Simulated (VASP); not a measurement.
# GaN (v_r2.b) in VASP: single point with PBEsol+D3(BJ)

Aim: the single point of GaN (v_r2.b) with PBEsol+D3(BJ).

Everything below comes from runs of VASP 6.6.1. Logs are shortened: lines on timing, memory, paths and dates and some standing lists are left out, and cuts for length are marked.

### Step 1. The cell of the first run

The cell holds a slab with vacuum, 2 atoms: a = 3.148 Å, b = 3.148 Å, c = 21.320 Å, α = 90.00°, β = 90.00°, γ = 120.00°.

### Step 2. Single point, PBEsol+D3(BJ)

The input, INCAR:

```
SYSTEM = GaN
PREC = Accurate
ENCUT = 520
EDIFF = 1E-6
ISMEAR = 0
SIGMA = 0.04
LREAL = .False.
LASPH = .True.
NELM = 120
ALGO = Normal
ISIF = 2
LWAVE = .False.
LCHARG = .True.
LDIPOL = .True.
IDIPOL = 3
DIPOL = 0.5 0.5 0.653
GGA = PS
IVDW = 12
LELF = .True.
LVHAR = .True.
LVACPOTAV = .True.
NBANDS = 16
GGA_COMPAT = .False.
NELMDL = -8
```

The input, KPOINTS:

```
Automatic mesh
0
Gamma
  12 12 1
  0 0 0
```

The input, POSCAR:

```
GaN
1.0
    3.1477922019      0.0000000000      0.0000000000
   -1.5738961010      2.7260680127      0.0000000000
    0.0000000000      0.0000000000     21.3200000000
Ga N
1 1
Direct
    0.3333333333      0.6666666667      0.6519861967
    0.6666666667      0.3333333333      0.6533628610
```

Potentials or basis: VASP PAW PBE potentials, release 64 (Ga_d, N).

Run with:

```bash
> cat potpaw_PBE.64/Ga_d/POTCAR potpaw_PBE.64/N/POTCAR > POTCAR
> mpirun -np 1 vasp_std > vasp.out
```

OUTCAR:

```text
SYSTEM = GaN
   PREC = Accurate
   ENCUT = 520
   EDIFF = 1E-6
   ISMEAR = 0
   LREAL = .False.
   LASPH = .True.
   NELM = 120
   ISIF = 2
   GGA = PS
   IVDW = 12
   NELMDL = -8
 IVDW          = 12

 ion  position               nearest neighbor table
   1  0.333  0.667  0.652-   2 1.82   2 1.82   2 1.82
   2  0.667  0.333  0.653-   1 1.82   1 1.82   1 1.82

  LATTYP: Found a hexagonal cell.
 ALAT       =     3.1477922019
 C/A-ratio  =     6.7730010854

  Lattice vectors:

 A1 = (   3.1477922019,   0.0000000000,   0.0000000000)
 A2 = (  -1.5738961010,   2.7260680127,   0.0000000000)
 A3 = (   0.0000000000,   0.0000000000,  21.3200000000)

Analysis of symmetry for initial positions (statically):
=====================================================================
 Subroutine PRICEL returns:
 Original cell was already a primitive cell.

 Routine SETGRP: Setting up the symmetry group for a
 hexagonal supercell.

 Subroutine GETGRP returns: Found  6 space group operations
 (whereof  6 operations were pure point group operations)
 out of a pool of 24 trial point group operations.

The static configuration has the point symmetry C_3v.

Analysis of symmetry for dynamics (positions and initial velocities):
=====================================================================
 Subroutine PRICEL returns:
 Original cell was already a primitive cell.

 Routine SETGRP: Setting up the symmetry group for a
 hexagonal supercell.

 Subroutine GETGRP returns: Found  6 space group operations
 (whereof  6 operations were pure point group operations)
 out of a pool of 24 trial point group operations.

The dynamic configuration has the point symmetry C_3v.

 Subroutine INISYM returns: Found  6 space group operations
 (whereof  6 operations are pure point group operations),
 and found     1 'primitive' translations

----------------------------------------------------------------------------------------

                                     Primitive cell

  volume of cell :     182.9490

  direct lattice vectors                    reciprocal lattice vectors
     3.147792202  0.000000000  0.000000000     0.317682978  0.183414353  0.000000000
    -1.573896101  2.726068013  0.000000000     0.000000000  0.366828705  0.000000000
     0.000000000  0.000000000 21.320000000     0.000000000  0.000000000  0.046904315

  length of vectors
     3.147792202  3.147792202 21.320000000     0.366828705  0.366828705  0.046904315

  position of ions in fractional coordinates (direct lattice)
     0.333333333  0.666666667  0.651986197
     0.666666667  0.333333333  0.653362861

  ion indices of the primitive-cell ions
   primitive index   ion index
                 1           1
                 2           2

----------------------------------------------------------------------------------------

 KPOINTS: Automatic mesh

Automatic generation of k-mesh.
 Grid dimensions read from file:
 generate k-points for:   12   12    1

 Generating k-lattice:

  Cartesian coordinates                     Fractional coordinates (reciprocal lattice)
     0.026473581  0.015284529  0.000000000     0.083333333  0.000000000  0.000000000
     0.000000000  0.030569059  0.000000000     0.000000000  0.083333333  0.000000000
     0.000000000  0.000000000  0.046904315     0.000000000  0.000000000  1.000000000

  Length of vectors
     0.030569059  0.030569059  0.046904315

  Shift w.r.t. Gamma in fractional coordinates (k-lattice)
     0.000000000  0.000000000  0.000000000

 Subroutine IBZKPT returns following result:
 ===========================================

 Found     19 irreducible k-points:

 Following reciprocal coordinates:
            Coordinates               Weight
  0.000000  0.000000  0.000000      1.000000
  0.083333 -0.000000  0.000000      6.000000
  0.166667  0.000000  0.000000      6.000000
  0.250000  0.000000  0.000000      6.000000
  0.333333  0.000000  0.000000      6.000000
  0.416667  0.000000  0.000000      6.000000
[... 11 lines left out ...]
  0.333333  0.250000  0.000000     12.000000
  0.333333  0.333333  0.000000      2.000000
   k-points           NKPTS =     19   k-points in BZ     NKDIM =     19   number of bands    NBANDS=     16
   number of dos      NEDOS =    301   number of ions     NIONS =      2
   total plane-waves  NPLWV =  92160
   dimension x,y,z NGX =    24 NGY =   24 NGZ =  160
   dimension x,y,z NGXF=    48 NGYF=   48 NGZF=  320
   ions per type =               1   1
   NGX,Y,Z   is equivalent  to a cutoff of  12.68, 12.68, 12.48 a.u.
   NGXF,Y,Z  is equivalent  to a cutoff of  25.35, 25.35, 24.95 a.u.
 SYSTEM =  GaN
   PREC   = accura    normal or accurate (medium, high low for compatibility)
   ISTART =      0    job   : 0-new  1-cont  2-samecut
   ICHARG =      2    charge: 1-file 2-atom 10-const
   ISPIN  =      1    spin polarized calculation?
   LNONCOLLINEAR =      F non collinear calculations
   LSORBIT =      F    spin-orbit coupling
   LASPH  =      T    aspherical Exc in radial PAW
   ENCUT  =  520.0 eV  38.22 Ry    6.18 a.u.   5.85  5.85 39.64*2*pi/ulx,y,z
   NELM   =    120;   NELMIN=  2; NELMDL= -8     # of ELM steps
   EDIFF  = 0.1E-05   stopping-criterion for ELM
   LREAL  =      F    real-space projection
   EDIFFG = 0.1E-04   stopping-criterion for IOM
   NSW    =      0    number of steps for IOM
   IBRION =     -1    ionic relax: 0-MD 1-quasi-New 2-CG
   NFREE  =      0    steps in history (QN), initial steepest desc. (CG)
   ISIF   =      2    stress and relaxation
   ISYM   =      2    0-nonsym 1-usesym 2-fastsym
   POTIM  = 0.5000    time-step for ionic-motion
   TEBEG  =    0.0;   TEEND  =   0.0 temperature during run
   PSTRESS=    0.0 pullay stress
   NELECT =      18.0000    total number of electrons
   NUPDOWN=      -1.0000    fix difference up-down
   EMIN   =  10.00;   EMAX   =-10.00  energy-range for DOS
   EFERMI =   0.00;   METHOD = LEGACY
   ISMEAR =     0;   SIGMA  =   0.04  broadening in eV -4-tet -1-fermi 0-gaus
   EFERMI_NEDOS =   21; number of points for ismear=-14 and -15
   IALGO  =     38    algorithm
   IMIX   =      4    mixing-type and parameters
     AMIX     =   0.40;   BMIX     =  1.00
     AMIX_MAG =   1.60;   BMIX_MAG =  1.00
  volume/ion in A,a.u.               =      91.47       617.30
  Fermi-wavevector in a.u.,A,eV,Ry     =   0.755769  1.428196  7.771466  0.571187
  Thomas-Fermi vector in A             =   1.853738
   LORBIT       =      0    0 simple, 1 ext, 2 COOP (PROOUT), +10 PAW based schemes
   GGA     = PS    functional components
   LHFCALC =     F    Hartree Fock is set to
   AEXX    =    0.0000 exact exchange contribution
   IVDW    =    12    specifies the selected vdW correction
   LEPSILON=     F    determine dielectric tensor
   LRPA    =     F    only Hartree local field effects (RPA)
 non-spin polarized calculation
 Gauss-broadening in eV      SIGMA  =   0.04
  energy-cutoff  :      520.00
  volume of cell :      182.95
 maximum number of plane-waves:      4956
 NGX is ok and might be reduce to    24
   NGX = 11   NGY = 11   NGZ = 79

 dipolmoment           0.000000      0.000000     -0.000001 electrons x Angstroem

 number of electron      18.0000011 magnetization

 dipolmoment           0.000000      0.000000      0.008575 electrons x Angstroem

 Free energy of the ion-electron system (eV)
  ---------------------------------------------------
  ext. energy  EPLUGINS =         0.00000000
  ---------------------------------------------------
  free energy    TOTEN  =       -12.24185759 eV

  energy without entropy =      -12.24185759  energy(sigma->0) =      -12.24185759

 E-fermi :  -3.9085     XC(G=0):  -2.1060

 val. band max:       -4.1093866036   @ k =   0.3333   0.3333   0.0000
 cond. band min:      -1.5895603631   @ k =   0.0000   0.0000   0.0000
 fundamental gap:      2.5198262406
 Fermi energy:        -3.9084966369

 k-point     1 :       0.0000    0.0000    0.0000
  band No.  band energies     occupation
      1     -19.6061      2.00000
      2     -17.3946      2.00000
      3     -17.3946      2.00000
      4     -17.0547      2.00000
      5     -17.0546      2.00000
      6     -16.4110      2.00000
[... 8 lines left out ...]
     15       3.0228      0.00000
     16       3.4349      0.00000

 k-point     2 :       0.0833   -0.0000    0.0000
  band No.  band energies     occupation
      1     -19.5449      2.00000
      2     -17.3963      2.00000
      3     -17.3712      2.00000
      4     -17.0653      2.00000
      5     -17.0561      2.00000
      6     -16.3772      2.00000
[... 8 lines left out ...]
     15       3.1878      0.00000
     16       3.5079      0.00000

 k-point     3 :       0.1667    0.0000    0.0000
  band No.  band energies     occupation
      1     -19.3808      2.00000
      2     -17.3927      2.00000
      3     -17.3063      2.00000
      4     -17.0941      2.00000
      5     -17.0602      2.00000
      6     -16.2697      2.00000
[... 8 lines left out ...]
     15       3.6453      0.00000
     16       3.7150      0.00000

 k-point     4 :       0.2500    0.0000    0.0000
  band No.  band energies     occupation
      1     -19.1706      2.00000
      2     -17.3668      2.00000
      3     -17.2150      2.00000
      4     -17.1321      2.00000
      5     -17.0656      2.00000
      6     -16.0684      2.00000
[... 8 lines left out ...]
     15       4.0777      0.00000
     16       4.2078      0.00000

 k-point     5 :       0.3333    0.0000    0.0000
  band No.  band energies     occupation
      1     -18.9878      2.00000
      2     -17.3161      2.00000
      3     -17.1689      2.00000
      4     -17.1211      2.00000
      5     -17.0701      2.00000
      6     -15.7563      2.00000
[... 8 lines left out ...]
     15       4.7121      0.00000
     16       4.7791      0.00000

 k-point     6 :       0.4167    0.0000    0.0000
  band No.  band energies     occupation
      1     -18.8781      2.00000
      2     -17.2662      2.00000
      3     -17.1949      2.00000
      4     -17.0785      2.00000
      5     -17.0450      2.00000
      6     -15.3971      2.00000
[... 8 lines left out ...]
     15       5.5742      0.00000
     16       5.6838      0.00000

 k-point     7 :       0.5000    0.0000    0.0000
  band No.  band energies     occupation
      1     -18.8436      2.00000
      2     -17.2464      2.00000
      3     -17.2039      2.00000
      4     -17.0788      2.00000
      5     -17.0193      2.00000
      6     -15.2179      2.00000
[... 8 lines left out ...]
     15       6.2666      0.00000
     16       6.4107      0.00000

 k-point     8 :       0.0833    0.0833    0.0000
  band No.  band energies     occupation
      1     -19.4321      2.00000
      2     -17.3976      2.00000
      3     -17.3250      2.00000
      4     -17.0846      2.00000
      5     -17.0593      2.00000
      6     -16.3064      2.00000
[... 8 lines left out ...]
     15       3.5085      0.00000
     16       3.6473      0.00000

 k-point     9 :       0.1667    0.0833    0.0000
  band No.  band energies     occupation
      1     -19.2443      2.00000
      2     -17.3878      2.00000
      3     -17.2431      2.00000
      4     -17.1168      2.00000
      5     -17.0652      2.00000
      6     -16.1497      2.00000
[... 8 lines left out ...]
     15       3.9294      0.00000
     16       4.0853      0.00000
[... 77 lines left out ...]
 k-point    14 :       0.2500    0.1667    0.0000
  band No.  band energies     occupation
      1     -18.9175      2.00000
      2     -17.3422      2.00000
      3     -17.1707      2.00000
      4     -17.0914      2.00000
      5     -17.0745      2.00000
      6     -15.5763      2.00000
[... 8 lines left out ...]
     15       4.9785      0.00000
     16       5.1074      0.00000

 k-point    15 :       0.3333    0.1667    0.0000
  band No.  band energies     occupation
      1     -18.8224      2.00000
      2     -17.3033      2.00000
      3     -17.1887      2.00000
      4     -17.0946      2.00000
      5     -17.0358      2.00000
      6     -15.2030      2.00000
[... 8 lines left out ...]
     15       5.8469      0.00000
     16       5.9082      0.00000

 k-point    16 :       0.4167    0.1667    0.0000
  band No.  band energies     occupation
      1     -18.7916      2.00000
      2     -17.2853      2.00000
      3     -17.1951      2.00000
      4     -17.0974      2.00000
      5     -17.0229      2.00000
      6     -15.0255      2.00000
[... 8 lines left out ...]
     15       6.6614      0.00000
     16       6.7639      0.00000

 k-point    17 :       0.2500    0.2500    0.0000
  band No.  band energies     occupation
      1     -18.8150      2.00000
      2     -17.3237      2.00000
      3     -17.1820      2.00000
      4     -17.1014      2.00000
      5     -17.0398      2.00000
      6     -15.1984      2.00000
[... 8 lines left out ...]
     15       5.7347      0.00000
     16       5.7937      0.00000

 k-point    18 :       0.3333    0.2500    0.0000
  band No.  band energies     occupation
      1     -18.7611      2.00000
      2     -17.3058      2.00000
      3     -17.1866      2.00000
      4     -17.1114      2.00000
      5     -17.0272      2.00000
      6     -14.9110      2.00000
[... 8 lines left out ...]
     15       6.5786      0.00000
     16       6.7617      0.00000

 k-point    19 :       0.3333    0.3333    0.0000
  band No.  band energies     occupation
      1     -18.7385      2.00000
      2     -17.3063      2.00000
      3     -17.1835      2.00000
      4     -17.1199      2.00000
      5     -17.0275      2.00000
      6     -14.7901      2.00000
[... 8 lines left out ...]
     15       7.4233      0.00000
     16       7.7516      0.00000

------------------------ aborting loop because EDIFF is reached ----------------------------------------

 Edisp (eV)   -0.13393

 E8    (eV) :    -0.0875

  FORCE on cell =-STRESS in cart. coord.  units (eV):
  Direction    XX          YY          ZZ          XY          YZ          ZX
  --------------------------------------------------------------------------------------
  -------------------------------------------------------------------------------------
  Total       1.02784     1.02784    -0.02432    -0.00000     0.00000    -0.00000
  in kB       9.00134     9.00134    -0.21301    -0.00000     0.00000    -0.00000
  external pressure =        5.93 kB  Pullay stress =        0.00 kB

 VOLUME and BASIS-vectors are now :
 -----------------------------------------------------------------------------
  energy-cutoff  :      520.00
  volume of cell :      182.95
      direct lattice vectors                 reciprocal lattice vectors
     3.147792202  0.000000000  0.000000000     0.317682978  0.183414353  0.000000000
    -1.573896101  2.726068013  0.000000000     0.000000000  0.366828705  0.000000000
     0.000000000  0.000000000 21.320000000     0.000000000  0.000000000  0.046904315

 POSITION                                       TOTAL-FORCE (eV/Angst)
 -----------------------------------------------------------------------------------
     -0.00000      1.81738     13.90035         0.000000      0.000000      0.104882
      1.57390      0.90869     13.92970        -0.000000      0.000000     -0.104882
 -----------------------------------------------------------------------------------
    total drift:                                0.000006     -0.000002     -0.000096

  FREE ENERGIE OF THE ION-ELECTRON SYSTEM (eV)
  ---------------------------------------------------
  free  energy   TOTEN  =       -12.3757861717 eV

  energy  without entropy=      -12.3757861717  energy(sigma->0) =      -12.37578617

 vacuum level on the upper side and lower side of the slab         1.356         1.175
```

It took 4.1 min on 1 thread of Intel Xeon 8259CL, shared host; peak memory 0.31 GiB.

What came out:

- Free energy: -12.3758 eV
- Largest force: 0.105 eV/Å
- Band gap on the k mesh: 2.52 eV, indirect (least direct gap 2.68 eV)
- Dispersion energy per atom: -0.067 eV

Forces in eV/Å, atoms in the order of the input:
```
Ga   0.000  0.000  0.105
N    0.000  0.000 -0.105
```

Levels at points of the mesh, in eV from the valence-band top:
```tsv
k point	band 5	band 6	band 7	band 8	band 9	band 10	band 11	band 12	band 13	band 14
(0.00, 0.00, 0.00)	-12.95	-12.30	-2.79	-0.16	-0.16	2.52	4.91	5.25	5.78	6.06
(0.50, 0.00, 0.00)	-12.91	-11.11	-6.27	-2.12	-0.37	4.84	5.62	8.54	9.51	9.84
```

Caveat: the PAW data sets were made with another functional, which shifts forces and pressure a little.
